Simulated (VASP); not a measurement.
Set up this calculation in VASP 6.6.1, as the native input.

```yaml
Task: single point
Functional: PBE
Potentials_or_basis: VASP PAW PBE potentials, release 64 (In_d, Sb)
Cutoff: 500 eV
k_mesh: 7 × 7 × 7
Occupations: methfessel-paxton, width 0.034 eV
Spin: no spin polarisation
Dipole_correction: no
Further_INCAR_settings: ALGO = Normal; EDIFF = 1e-06; NBANDS = 16
```

The structure of InSb lies in POSCAR:

```
InSb
1.0
    0.0000000000      3.2081810000      3.2081810000
    3.2081810000      0.0000000000      3.2081810000
    3.2081810000      3.2081810000      0.0000000000
In Sb
1 1
Direct
    0.0000000000      0.0000000000      0.0000000000
    0.2500000000      0.2500000000      0.2500000000
```

These files were run (other wordings do the same):

INCAR

```
SYSTEM = InSb
  PREC = Accurate
  ENCUT = 500
  EDIFF = 1E-6
  ISMEAR = 1
  SIGMA = 0.034
  LREAL = .False.
  LASPH = .True.
  NELM = 120
  ALGO = Normal
  ISIF = 2
  LWAVE = .False.
  LCHARG = .True.
  GGA = PE
  LELF = .True.
  LVHAR = .True.
  NBANDS = 16
  GGA_COMPAT = .False.
```

KPOINTS

```
regular mesh
0
Gamma
  7 7 7
  0 0 0
```

Potentials or basis: VASP PAW PBE potentials, release 64 (In_d, Sb).

The run is started by

```bash
$ cat potpaw_PBE.64/In_d/POTCAR potpaw_PBE.64/Sb/POTCAR > POTCAR
$ mpirun -np 1 vasp_std > vasp.out
```

It gave:

The pressure is 4.7 GPa. The band gap on the k mesh is zero (filled and empty bands touch).

Caveat: the cell stands under pressure; semilocal functionals underestimate gaps, and a narrow one can read as zero; spin-orbit coupling is left out, which moves the levels of the heavy elements.

Wall time 24 s on 1 thread of Intel(R) Xeon(R) Processor (Emerald Rapids) (shared host), peak memory 0.21 GiB.
